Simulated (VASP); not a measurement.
Wanted: the native input for a VASP 6.6.1 run.

```
Task                   : single point
Functional             : PBE
Potentials or basis    : VASP PAW PBE potentials, release 64 (Fe)
Cutoff                 : 600 eV
k mesh                 : 14 × 14 × 14
Occupations            : fermi-dirac, width 0.003 eV
Spin                   : collinear spin, ferromagnetic start
Starting moments       : [4.0] μB
Dipole correction      : no
Further INCAR settings : ALGO = Normal; EDIFF = 1e-06; NBANDS = 14
```

The structure of Fe lies in POSCAR:

```
Fe
1.0
   -1.4275000000      1.4275000000      1.4275000000
    1.4275000000     -1.4275000000      1.4275000000
    1.4275000000      1.4275000000     -1.4275000000
Fe
1
Direct
    0.0000000000      0.0000000000      0.0000000000
```

These files were run (other wordings do the same):

INCAR

```
SYSTEM = Fe
ALGO     = Normal         ! electronic algorithm
EDIFF    = 1E-6           ! SCF threshold, eV
ENCUT    = 600            ! plane-wave cutoff, eV
GGA      = PE             ! functional
GGA_COMPAT= .FALSE.      
ISIF     = 2              ! what is computed and relaxed
ISMEAR   = -1             ! smearing method
ISPIN    = 2              ! spin polarisation
LASPH    = .TRUE.         ! aspherical terms in the spheres
LCHARG   = .TRUE.         ! write CHGCAR
LELF     = .TRUE.         ! ELF
LMAXMIX  = 4              ! l up to which the mixer works
LORBIT   = 11             ! projections on sites
LREAL    = .FALSE.        ! projectors in reciprocal space
LVHAR    = .TRUE.       
LWAVE    = .FALSE.        ! write WAVECAR
MAGMOM   = 4              ! initial moments
NBANDS   = 14             ! bands
NELM     = 200            ! most SCF steps
PREC     = Accurate       ! precision mode
SIGMA    = 0.003          ! smearing width, eV
```

KPOINTS

```
k-points
0
G
  14 14 14
  0 0 0
```

Potentials or basis: VASP PAW PBE potentials, release 64 (Fe).

Launch:

```bash
$ cat potpaw_PBE.64/Fe/POTCAR > POTCAR
$ mpirun -np 1 vasp_std > vasp.out
```

It gave:

```
Pressure                                              : -5.4 GPa
Net moment                                            : 2.22 μB per cell
Site moments                                          : Fe +2.22 μB
Valence electrons inside the program's atomic spheres : Fe 7.22
```

Caveat: the cell stands under tension.

Wall time 30 s on 1 thread of Intel(R) Xeon(R) Processor (Emerald Rapids), with other jobs on the host, peak memory 0.15 GiB.
